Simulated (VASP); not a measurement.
**ReP: single point with PBEsol**

ReP:

```xyz
4
Lattice="3.7487 0.0000 0.0000 -1.8743 3.2464 0.0000 0.0000 0.0000 5.0802" Properties=species:S:1:pos:R:3 pbc="T T T"
Re    0.0000    0.0000    0.0000
Re    0.0000    0.0000    2.5401
P     0.0000    2.1643    1.2700
P     1.8743    1.0821    3.8101
```

```json
{
  "Program": "VASP 6.6.1",
  "Task": "single point",
  "Functional": "PBEsol",
  "Potentials or basis": "VASP PAW PBE potentials, release 64 (Re, P)",
  "Cutoff": "520 eV",
  "k mesh": "10 × 10 × 8",
  "Occupations": "gaussian, width 0.05 eV",
  "Spin": "no spin polarisation"
}
```

- Pressure: -5.6 GPa
- Band gap on the k mesh: zero (bands 12 and 13 overlap by 1.03 eV)

Stress tensor (GPa, compression positive):
```
-4.91  0.00  0.00
 0.00 -4.91  0.00
 0.00  0.00 -6.94
```

Levels at points of the mesh, in eV from the Fermi level:
```tsv
k point	band 10	band 11	band 12	band 13	band 14	band 15
(0.00, 0.00, 0.00)	-1.83	-0.55	-0.55	1.00	1.77	1.77
(0.50, 0.00, 0.00)	-1.61	-1.01	-0.07	0.23	1.17	1.65
(0.00, 0.00, 0.50)	-1.85	-1.85	-1.85	-0.52	-0.52	4.12
(0.50, 0.00, 0.50)	-1.75	-0.48	-0.48	-0.35	-0.35	2.24
```

Wall time 100 s on 1 thread of AMD EPYC 9755 128-Core Processor, with other jobs on the host, peak memory 0.2 GiB.

Caveat: the cell stands under tension; the PAW data sets were made with another functional, which shifts forces and pressure a little; spin-orbit coupling is left out, which moves the levels of the heavy elements.
